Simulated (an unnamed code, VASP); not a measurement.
# Al2GaAs3 in VASP and in the unnamed code

File INCAR:

```
  PREC = Accurate
  ENCUT = 500
  EDIFF = 1E-7
  ISMEAR = 0
  SIGMA = 0.1
  LREAL = False
  LASPH = True
  NELM = 120
  ALGO = Normal
  ISIF = 3
  LWAVE = False
  LCHARG = False
  GGA = PE
  IBRION = 2
  NSW = 90
  EDIFFG = -0.04
  GGA_COMPAT = False
  NELMIN = 4
```

KPOINTS

```
regular mesh
0
Gamma
  6 6 6
```

POSCAR

```
Al2GaAs3
1.0
   -1.9268134300      1.9268134300      8.1747770700
    1.9268134300     -1.9268134300      8.1747770700
    1.9268134300      1.9268134300     -8.1747770700
Al Ga As
2 1 3
Direct
    0.6666666700      0.6666666700      0.0000000000
    0.3333333300      0.3333333300      0.0000000000
    0.0000000000      0.0000000000      0.0000000000
    0.9166666700      0.4166666700      0.5000000000
    0.2500000000      0.7500000000      0.5000000000
    0.5833333300      0.0833333300      0.5000000000
```

Input for the unnamed code:

```yaml
crystal:
  lattice:
    - [-1.92681343, 1.92681343, 8.17477707]
    - [1.92681343, -1.92681343, 8.17477707]
    - [1.92681343, 1.92681343, -8.17477707]
  atoms:
    - { symbol: Al, position: [0.66666667, 0.66666667, 0.0] }
    - { symbol: Al, position: [0.33333333, 0.33333333, 0.0] }
    - { symbol: Ga, position: [0.0, 0.0, 0.0] }
    - { symbol: As, position: [0.91666667, 0.41666667, 0.5] }
    - { symbol: As, position: [0.25, 0.75, 0.5] }
    - { symbol: As, position: [0.58333333, 0.08333333, 0.5] }
basis:
  ecutwfc: 420
kpoints:
  mp_grid: { grid: [6, 6, 6] }
hamiltonian:
  xc: pbe
scf:
  occupations: { method: gaussian, width: 0.1 }
  lower_state_search: "off"
output:
  forces: true
  stress: true
  eigenvalues: true
relax:
  adjacent_minimum: "off"
  f_tol: 0.04
  max_steps: 70
  cell: { stress_tol: 0.4 }
```

Alike in both runs: task relaxation of cell and atoms; functional PBE; k mesh 6 × 6 × 6; occupations gaussian, width 0.1 eV; no spin polarisation.

|  | VASP | unnamed code |
| --- | --- | --- |
| version | VASP 6.6.1 | unnamed code |
| potentials or method | VASP PAW PBE potentials, release 64 (Al, Ga_d, As) | scalar-relativistic, plane waves, PAW |
| plane-wave cutoff (eV) | 500 | 420 |
| valence electrons in the cell | 34 | 64 |

```tsv
	VASP	unnamed code	unnamed code less VASP
gap on the k mesh at the Fermi level, each at its own relaxed structure (eV)	1.11	1.12	+0.008
relaxed volume (Å³/atom)	23.59	23.55	-0.044
relaxed length of the cell vector where the two differ most in proportion (Å)	9.061	9.046	-0.0147
```

VASP's potentials hold 34 valence electrons a cell and the unnamed code's 64, so a difference there can come from the potentials and not from the codes.

Noted on VASP's run: the volume moved by over 15 %.

Wall times: PBE cell relaxation in the unnamed code, 87 s on one thread of Arm Neoverse V1. The hosts were shared, so the times are rough. The unnamed code was a development build.
